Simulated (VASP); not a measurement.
Wanted: the native input for a VASP 6.6.1 run.

```yaml
Task: single point
Functional: PBE
Potentials_or_basis: VASP PAW PBE potentials, release 64 (Be, Zn, Se)
Cutoff: 520 eV
k_mesh: 4 × 4 × 4
Occupations: gaussian, width 0.1 eV
Spin: no spin polarisation
Dipole_correction: no
Further_INCAR_settings: ALGO = Normal; EDIFF = 1e-06; NBANDS = 31
```

The structure of Be3ZnSe4 lies in POSCAR:

```
Be3ZnSe4
1.0
    5.3269476872      0.0007821749      0.0020917517
    0.0007570853      5.3266094888     -0.0006001624
    0.0018127005     -0.0006515735      5.3121484499
Be Zn Se
3 1 4
Direct
    0.5000050848     -0.0002899954     -0.0003965908
    0.0000942875      0.0002087495      0.4999468495
   -0.0001759283      0.5005511313      0.0003319712
    0.4999082994      0.4993039647      0.5000495887
    0.7630112632      0.2373572213      0.7628653548
    0.7625345418      0.7627836984      0.2375669640
    0.2372837479      0.2372528122      0.2369872944
    0.2373387039      0.7628324181      0.7626485681
```

The input as run:

INCAR

```
SYSTEM = Be3ZnSe4
  PREC = Accurate
  ENCUT = 520
  EDIFF = 1E-6
  ISMEAR = 0
  SIGMA = 0.1
  LREAL = .FALSE.
  LASPH = .TRUE.
  NELM = 60
  ALGO = Normal
  ISIF = 2
  LWAVE = .FALSE.
  LCHARG = .FALSE.
  GGA = PE
  NBANDS = 31
```

KPOINTS

```
Automatic mesh
0
G
  4 4 4
  0 0 0
```

Potentials or basis: VASP PAW PBE potentials, release 64 (Be, Zn, Se).

The run is started by

```sh
$ cat potpaw_PBE.64/Be/POTCAR potpaw_PBE.64/Zn/POTCAR potpaw_PBE.64/Se/POTCAR > POTCAR
$ mpirun -np 1 vasp_std > vasp.out
```

It gave:

* Pressure: 0.1 GPa
* Largest force: 0.021 eV/Å
* Band gap on the k mesh: 2.73 eV

It took 2.2 min on 1 thread of AMD EPYC 7R13 Processor (Zen 3) (shared host), peak memory 0.3 GiB.
